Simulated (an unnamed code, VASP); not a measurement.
## Two plane-wave programs on AlP

```
P Al
1.0
     0.00000    2.70721    2.70721
     2.70721    0.00000    2.70721
     2.70721    2.70721    0.00000
P Al
1 1
Direct
  0.75000 0.75000 0.75000
  0.00000 0.00000 0.00000
```

Alike in both runs: task single point; functional RPBE; dispersion D3(BJ); k mesh 8 × 8 × 8; no spin polarisation.

```csv
,VASP,unnamed code
version,VASP 6.6.1,unnamed code
potentials or method,"VASP PAW PBE potentials, release 64 (P, Al)",unnamed-code PAW
plane-wave cutoff (eV),500,420
occupations,"methfessel-paxton of order 1, width 0.05 eV","cold, width 0.05 eV"
valence electrons in the cell,8,8
```

|  | VASP | unnamed code | unnamed code less VASP |
| --- | --- | --- | --- |
| gap on the k mesh at the Fermi level (eV) | 1.60 | 1.61 | +0.004 |
| least direct gap on the mesh (eV) | 3.66 | 3.66 | -0.001 |
| pressure (GPa) | -4.9 | -4.7 | +0.27 |

VASP's potentials were made for PBE, not for RPBE.

Cost of the runs:

|  | VASP | unnamed code |
| --- | --- | --- |
| wall time | not given | 1.5 s |
| run on | 1 core | 1 thread |
| processor | Intel Xeon 8259CL | Arm Neoverse V2 |
| launch command | `mpirun -np 1 vasp_std > vasp.out` | `dft run input.yaml --threads 1 --pin off --max-ram 2560MiB --backend cpu --events-out ev --progress --plain --runs-dir out` |

Each run was timed once on a host shared with other jobs, which can slow it. A time includes anything else that the run computed. The unnamed code was a development build.
